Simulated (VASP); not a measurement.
Input of a VASP 6.6.1 run:

INCAR

```
SYSTEM = Si3B5
ALGO = Normal ; EDIFF = 1E-6
ENCUT = 500 ; GGA = PE
GGA_COMPAT = .FALSE. ; ISIF = 2
ISMEAR = 0 ; LASPH = .TRUE.
LCHARG = .FALSE. ; LREAL = .FALSE.
LWAVE = .FALSE. ; NBANDS = 24
NELM = 120 ; PREC = Accurate
SIGMA = 0.2
```

File KPOINTS:

```
k-points
0
G
  4 4 3
  0 0 0
```

File POSCAR:

```
Si3B5
1.0
    4.9673924574      0.0000000000      0.0000000000
   -2.4836962287      4.3018880587      0.0000000000
    0.0000000000      0.0000000000      7.3891340827
Si B
3 5
Direct
    0.3333333333      0.6666666667      0.6388266925
    0.3333333333      0.6666666667      0.3611733075
    0.0000000000      0.0000000000      0.0000000000
    0.7771025289      0.2228974711      0.0000000000
    0.7771025289      0.5542050578      0.0000000000
    0.4457949422      0.2228974711      0.0000000000
    0.3333333333      0.6666666667      0.8933561944
    0.3333333333      0.6666666667      0.1066438056
```

Potentials or basis: VASP PAW PBE potentials, release 64 (Si, B).

Command:

```sh
$ cat potpaw_PBE.64/Si/POTCAR potpaw_PBE.64/B/POTCAR > POTCAR
$ mpirun -np 1 vasp_std > vasp.out
```

Problem. Predict the largest force.

Solution. 0.028 eV/Å.

Problem. What does it give for the band gap on the k mesh?

Solution. Zero (an odd number of electrons rules out a gap without spin polarisation).

Problem. Estimate the pressure.

Solution. 0.0 GPa.

Forces in eV/Å, atoms in the order of the input:
```
Si   0.000  0.000 -0.008
Si   0.000  0.000  0.008
Si   0.000  0.000  0.000
B    0.024 -0.014  0.000
B    0.000  0.028  0.000
B   -0.024 -0.014  0.000
B    0.000  0.000 -0.025
B    0.000  0.000  0.025
```

Caveat: the k points lie up to 0.37 Å⁻¹ apart, too coarse for converged energies and pressures of a metal; an odd number of electrons without spin polarisation forces a metal; a magnetic or distorted state may lie lower.

The PBE single point behind this (8 atoms in its input) took 70 s on one MPI rank of Intel Xeon 8481C. The host was shared with other jobs, which can slow a run.
